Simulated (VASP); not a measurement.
# CaB2 in VASP: notebook

Runs on CaB2. Level: PBEsol. Tasks: single point.

All numbers are computed with VASP 6.6.1; they aren't measurements. Logs are shortened: lines on timing, memory, paths and dates and some standing lists are left out, and cuts for length are marked.

### Step 1. The cell of the first run

Symmetry: P6/mmm, No. 191, hexagonal system. The conventional cell has a = 3.226 Å, b = 3.226 Å, c = 4.067 Å, α = 90.00°, β = 90.00°, γ = 120.00°. Ca (site symmetry 6/mmm) has 12 B at 2.76 Å and 6 Ca at 3.23 Å within 3.6 Å. B (site symmetry -6m2) has 3 B at 1.86 Å within 2.5 Å.

### Step 2. Single point, PBEsol

INCAR

```
PREC     = Accurate       # precision mode
ENCUT    = 500            # plane-wave cutoff, eV
EDIFF    = 1E-6           # SCF threshold, eV
ISMEAR   = 0              # smearing method
SIGMA    = 0.15           # smearing width, eV
LREAL    = F              # projectors in reciprocal space
LASPH    = T              # aspherical terms in the spheres
NELM     = 120            # most SCF steps
ALGO     = Normal         # electronic algorithm
ISIF     = 2              # what is computed and relaxed
LWAVE    = F              # write WAVECAR
LCHARG   = F              # write CHGCAR
GGA      = PS             # functional
NBANDS   = 15             # bands
GGA_COMPAT= F
```

KPOINTS

```
regular mesh
0
Gamma
  8 8 5
```

POSCAR

```
CaB2
1.0
    3.2264300000      0.0000000000      0.0000000000
   -1.6132150000      2.7941710000      0.0000000000
    0.0000000000      0.0000000000      4.0673920000
Ca B
1 2
Direct
    0.0000000000      0.0000000000      0.0000000000
    0.3333333333      0.6666666667      0.5000000000
    0.6666666667      0.3333333333      0.5000000000
```

Potentials or basis: VASP PAW PBE potentials, release 64 (Ca_sv, B).

Launch:

```sh
$ cat potpaw_PBE.64/Ca_sv/POTCAR potpaw_PBE.64/B/POTCAR > POTCAR
$ mpirun -np 1 vasp_std > vasp.out
```

OUTCAR:

```text
PREC = Accurate
   ENCUT = 500
   EDIFF = 1E-6
   ISMEAR = 0
   LREAL = F
   LASPH = T
   NELM = 120
   ISIF = 2
   GGA = PS

 ion  position               nearest neighbor table
   1  0.000  0.000  0.000-
   2  0.333  0.667  0.500-   3 1.86   3 1.86   3 1.86
   3  0.667  0.333  0.500-   2 1.86   2 1.86   2 1.86

  LATTYP: Found a hexagonal cell.
 ALAT       =     3.2264300000
 C/A-ratio  =     1.2606478368

  Lattice vectors:

 A1 = (   3.2264300000,   0.0000000000,   0.0000000000)
 A2 = (  -1.6132150000,   2.7941710000,   0.0000000000)
 A3 = (   0.0000000000,   0.0000000000,   4.0673920000)

Analysis of symmetry for initial positions (statically):
=====================================================================
 Subroutine PRICEL returns:
 Original cell was already a primitive cell.

 Routine SETGRP: Setting up the symmetry group for a
 hexagonal supercell.

 Subroutine GETGRP returns: Found 24 space group operations
 (whereof 24 operations were pure point group operations)
 out of a pool of 24 trial point group operations.

The static configuration has the point symmetry D_6h.

Analysis of symmetry for dynamics (positions and initial velocities):
=====================================================================
 Subroutine PRICEL returns:
 Original cell was already a primitive cell.

 Routine SETGRP: Setting up the symmetry group for a
 hexagonal supercell.

 Subroutine GETGRP returns: Found 24 space group operations
 (whereof 24 operations were pure point group operations)
 out of a pool of 24 trial point group operations.

The dynamic configuration has the point symmetry D_6h.

 Subroutine INISYM returns: Found 24 space group operations
 (whereof 24 operations are pure point group operations),
 and found     1 'primitive' translations

----------------------------------------------------------------------------------------

                                     Primitive cell

  volume of cell :      36.6683

  direct lattice vectors                    reciprocal lattice vectors
     3.226430000  0.000000000  0.000000000     0.309940089  0.178943952  0.000000000
    -1.613215000  2.794171000  0.000000000     0.000000000  0.357887903  0.000000000
     0.000000000  0.000000000  4.067392000     0.000000000  0.000000000  0.245857788

  length of vectors
     3.226430000  3.226430569  4.067392000     0.357887966  0.357887903  0.245857788

  position of ions in fractional coordinates (direct lattice)
     0.000000000  0.000000000  0.000000000
     0.333333333  0.666666667  0.500000000
     0.666666667  0.333333333  0.500000000

  ion indices of the primitive-cell ions
   primitive index   ion index
                 1           1
                 2           2
                 3           3

----------------------------------------------------------------------------------------

 KPOINTS: regular mesh

Automatic generation of k-mesh.
 Grid dimensions read from file:
 generate k-points for:    8    8    5

 Generating k-lattice:

  Cartesian coordinates                     Fractional coordinates (reciprocal lattice)
     0.038742511  0.022367994  0.000000000     0.125000000 -0.000000000  0.000000000
     0.000000000  0.044735988  0.000000000     0.000000000  0.125000000  0.000000000
     0.000000000  0.000000000  0.049171558     0.000000000  0.000000000  0.200000000

  Length of vectors
     0.044735996  0.044735988  0.049171558

  Shift w.r.t. Gamma in fractional coordinates (k-lattice)
     0.000000000  0.000000000  0.000000000

 Subroutine IBZKPT returns following result:
 ===========================================

 Found     30 irreducible k-points:

 Following reciprocal coordinates:
            Coordinates               Weight
  0.000000  0.000000  0.000000      1.000000
  0.125000 -0.000000  0.000000      6.000000
  0.250000 -0.000000  0.000000      6.000000
  0.375000 -0.000000  0.000000      6.000000
  0.500000 -0.000000  0.000000      3.000000
  0.125000  0.125000  0.000000      6.000000
[... 16 lines left out ...]
  0.250000 -0.000000  0.400000     12.000000
  0.375000 -0.000000  0.400000     12.000000
 [... further k-points ...]
   k-points           NKPTS =     30   k-points in BZ     NKDIM =     30   number of bands    NBANDS=     15
   number of dos      NEDOS =    301   number of ions     NIONS =      3
   total plane-waves  NPLWV =  17280
   dimension x,y,z NGX =    24 NGY =   24 NGZ =   30
   dimension x,y,z NGXF=    48 NGYF=   48 NGZF=   60
   ions per type =               1   2
   NGX,Y,Z   is equivalent  to a cutoff of  12.37, 12.37, 12.26 a.u.
   NGXF,Y,Z  is equivalent  to a cutoff of  24.73, 24.73, 24.52 a.u.
 SYSTEM =  unknown system
   PREC   = accura    normal or accurate (medium, high low for compatibility)
   ISTART =      0    job   : 0-new  1-cont  2-samecut
   ICHARG =      2    charge: 1-file 2-atom 10-const
   ISPIN  =      1    spin polarized calculation?
   LNONCOLLINEAR =      F non collinear calculations
   LSORBIT =      F    spin-orbit coupling
   LASPH  =      T    aspherical Exc in radial PAW
   ENCUT  =  500.0 eV  36.75 Ry    6.06 a.u.   5.88  5.88  7.42*2*pi/ulx,y,z
   NELM   =    120;   NELMIN=  2; NELMDL= -5     # of ELM steps
   EDIFF  = 0.1E-05   stopping-criterion for ELM
   LREAL  =      F    real-space projection
   EDIFFG = 0.1E-04   stopping-criterion for IOM
   NSW    =      0    number of steps for IOM
   IBRION =     -1    ionic relax: 0-MD 1-quasi-New 2-CG
   NFREE  =      0    steps in history (QN), initial steepest desc. (CG)
   ISIF   =      2    stress and relaxation
   ISYM   =      2    0-nonsym 1-usesym 2-fastsym
   POTIM  = 0.5000    time-step for ionic-motion
   TEBEG  =    0.0;   TEEND  =   0.0 temperature during run
   PSTRESS=    0.0 pullay stress
   NELECT =      16.0000    total number of electrons
   NUPDOWN=      -1.0000    fix difference up-down
   EMIN   =  10.00;   EMAX   =-10.00  energy-range for DOS
   EFERMI =   0.00;   METHOD = LEGACY
   ISMEAR =     0;   SIGMA  =   0.15  broadening in eV -4-tet -1-fermi 0-gaus
   EFERMI_NEDOS =   21; number of points for ismear=-14 and -15
   IALGO  =     38    algorithm
   IMIX   =      4    mixing-type and parameters
     AMIX     =   0.40;   BMIX     =  1.00
     AMIX_MAG =   1.60;   BMIX_MAG =  1.00
  volume/ion in A,a.u.               =      12.22        82.48
  Fermi-wavevector in a.u.,A,eV,Ry     =   1.241703  2.346478 20.977822  1.541826
  Thomas-Fermi vector in A             =   2.376089
   LORBIT       =      0    0 simple, 1 ext, 2 COOP (PROOUT), +10 PAW based schemes
   GGA     = PS    functional components
   LHFCALC =     F    Hartree Fock is set to
   AEXX    =    0.0000 exact exchange contribution
   IVDW    =     0    specifies the selected vdW correction
   LEPSILON=     F    determine dielectric tensor
   LRPA    =     F    only Hartree local field effects (RPA)
 non-spin polarized calculation
 Gauss-broadening in eV      SIGMA  =   0.15
  energy-cutoff  :      500.00
  volume of cell :       36.67
 maximum number of plane-waves:       951
 NGX is ok and might be reduce to    24

 number of electron      16.0000003 magnetization

 Free energy of the ion-electron system (eV)
  ---------------------------------------------------
  ext. energy  EPLUGINS =         0.00000000
  ---------------------------------------------------
  free energy    TOTEN  =       -16.71670495 eV

  energy without entropy =      -16.70832217  energy(sigma->0) =      -16.71251356

 E-fermi :   4.5611     XC(G=0): -10.9460

 val. band max:        4.4797173827   @ k =   0.3750   0.1250   0.4000
 cond. band min:       4.6278840720   @ k =   0.1250  -0.0000   0.0000
 fundamental gap:      0.1481666893
 Fermi energy:         4.5611493859

 k-point     1 :       0.0000    0.0000    0.0000
  band No.  band energies     occupation
      1     -34.9112      2.00000
      2     -16.0139      2.00000
      3     -15.7734      2.00000
      4     -15.7734      2.00000
      5      -5.8585      2.00000
      6       2.7733      2.00000
      7       4.9024      0.00129
      8       4.9024      0.00129
      9       4.9038      0.00123
     10       9.9974      0.00000
     11       9.9974      0.00000
     12      10.8465      0.00000
     13      11.4880      0.00000
     14      11.5436      0.00000
     15      11.5436      0.00000

 k-point     2 :       0.1250   -0.0000    0.0000
  band No.  band energies     occupation
      1     -34.8945      2.00000
      2     -15.9901      2.00000
      3     -15.8963      2.00000
      4     -15.7989      2.00000
      5      -5.5883      2.00000
      6       2.7906      2.00000
      7       3.8865      2.00000
      8       4.6279      0.52923
      9       5.2402      0.00000
     10       9.2569      0.00000
     11       9.9489      0.00000
     12      10.6821      0.00000
     13      10.7869      0.00000
     14      11.4806      0.00000
     15      12.5879      0.00000

 k-point     3 :       0.2500   -0.0000    0.0000
  band No.  band energies     occupation
      1     -34.8536      2.00000
      2     -16.1810      2.00000
      3     -15.9319      2.00000
      4     -15.8598      2.00000
      5      -4.8169      2.00000
      6       1.8952      2.00000
      7       2.8737      2.00000
      8       4.0432      2.00000
      9       5.8182      0.00000
     10       8.6495      0.00000
     11       9.6650      0.00000
     12      10.3189      0.00000
     13      10.4958      0.00000
     14      11.2668      0.00000
     15      12.6424      0.00000
[... 343 lines left out ...]
 k-point    23 :       0.2500   -0.0000    0.4000
  band No.  band energies     occupation
      1     -34.8495      2.00000
      2     -16.1650      2.00000
      3     -16.0470      2.00000
      4     -15.8521      2.00000
      5      -4.2483      2.00000
      6       1.2907      2.00000
      7       2.1072      2.00000
      8       3.8046      2.00000
      9       6.2574      0.00000
     10       8.5722      0.00000
     11       9.9242      0.00000
     12       9.9475      0.00000
     13      11.0988      0.00000
     14      12.2643      0.00000
     15      13.3410      0.00000

 k-point    24 :       0.3750   -0.0000    0.4000
  band No.  band energies     occupation
      1     -34.8086      2.00000
      2     -16.4294      2.00000
      3     -15.9695      2.00000
      4     -15.9106      2.00000
      5      -3.4310      2.00000
      6       0.0617      2.00000
      7       2.5894      2.00000
      8       3.1217      2.00000
      9       4.9760      0.00009
     10       9.0379      0.00000
     11      10.4734      0.00000
     12      11.1611      0.00000
     13      11.4144      0.00000
     14      11.7379      0.00000
     15      13.0800      0.00000

 [... further k-points ...]

------------------------ aborting loop because EDIFF is reached ----------------------------------------

  FORCE on cell =-STRESS in cart. coord.  units (eV):
  Direction    XX          YY          ZZ          XY          YZ          ZX
  --------------------------------------------------------------------------------------
  -------------------------------------------------------------------------------------
  Total       -0.7277558     -0.7277561     -0.5540414      0.0000000      0.0000000      0.0000000
  in kB      -31.7983802    -31.7983952    -24.2081446      0.0000000      0.0000000      0.0000000
  external PRESSURE =     -29.2683067 kB  Pullay stress =       0.0000000 kB

 VOLUME and BASIS-vectors are now :
 -----------------------------------------------------------------------------
  energy-cutoff  :      500.00
  volume of cell :       36.67
      direct lattice vectors                 reciprocal lattice vectors
     3.226430000  0.000000000  0.000000000     0.309940089  0.178943952  0.000000000
    -1.613215000  2.794171000  0.000000000     0.000000000  0.357887903  0.000000000
     0.000000000  0.000000000  4.067392000     0.000000000  0.000000000  0.245857788

 POSITION                                       TOTAL-FORCE (eV/Angst)
 -----------------------------------------------------------------------------------
      0.00000      0.00000      0.00000         0.000000     -0.000000      0.000000
     -0.00000      1.86278      2.03370         0.000000     -0.000000      0.000000
      1.61322      0.93139      2.03370        -0.000000      0.000000      0.000000
 -----------------------------------------------------------------------------------
    total drift:                               -0.000000      0.000000      0.000000

  FREE ENERGIE OF THE ION-ELECTRON SYSTEM (eV)
  ---------------------------------------------------
  free  energy   TOTEN  =       -16.7167049531 eV

  energy  without entropy=      -16.7083221693  energy(sigma->0) =      -16.71251356
```

Wall time 21 s (1 thread of Intel Xeon 8481C, shared host); peak memory 0.15 GiB.

What came out:

- Free energy: -16.7167 eV
- Pressure: -2.9 GPa
- Band gap on the k mesh: zero (bands 8 and 9 overlap by 1.55 eV)

Caveat: the PAW data sets were made with another functional, which shifts forces and pressure a little.

### Step 3. Single point, PBEsol

INCAR

```
ALGO = Normal
EDIFF = 1E-6
ENCUT = 500
GGA = PS
GGA_COMPAT = False
ISIF = 2
ISMEAR = 0
LASPH = True
LCHARG = False
LREAL = False
LWAVE = False
NBANDS = 15
NELM = 120
PREC = Accurate
SIGMA = 0.15
```

KPOINTS

```
k-points
0
Gamma
  8 8 5
```

POSCAR, as its differences from that of step 2:

```diff
@@ -8,3 +8,3 @@
 Direct
-    0.0000000000      0.0000000000      0.0000000000
+    0.0309940089      0.0000000000      0.0000000000
     0.3333333333      0.6666666667      0.5000000000
```

Potentials or basis: VASP PAW PBE potentials, release 64 (Ca_sv, B).

Launch:

```sh
$ cat potpaw_PBE.64/Ca_sv/POTCAR potpaw_PBE.64/B/POTCAR > POTCAR
$ mpirun -np 1 vasp_std > vasp.out
```

Run time: 26 s. Hardware: 1 thread of Intel Xeon 8481C, shared host; peak memory 0.17 GiB.

Results (log left out):

- Free energy: -16.6972 eV
- Pressure: -2.8 GPa
- Largest force: 0.391 eV/Å
- Band gap on the k mesh: zero (bands 8 and 9 overlap by 1.52 eV)

Forces on the atoms (eV/Å):
```
Ca  -0.391  0.000  0.000
B    0.195 -0.015  0.000
B    0.195  0.015  0.000
```

Stress tensor (GPa, compression positive):
```
-3.23  0.00  0.00
 0.00 -3.18  0.00
 0.00  0.00 -1.94
```

Levels at points of the mesh, in eV from the Fermi level:
```
           k point  band 5  band 6  band 7  band 8  band 9  band 10  band 11  band 12
(0.00, 0.00, 0.00)  -10.42   -1.79    0.32    0.35    0.35     5.28     5.40     6.28
(0.50, 0.00, 0.00)   -6.84   -6.38   -1.42   -1.22    0.96     3.11     5.32     6.25
(0.00, 0.50, 0.00)   -6.83   -6.39   -1.43   -1.25    1.03     3.08     5.38     6.25
```

Caveat: the PAW data sets were made with another functional, which shifts forces and pressure a little.

The gap in the log of VASP goes by the Fermi energy; the results here count the filled bands.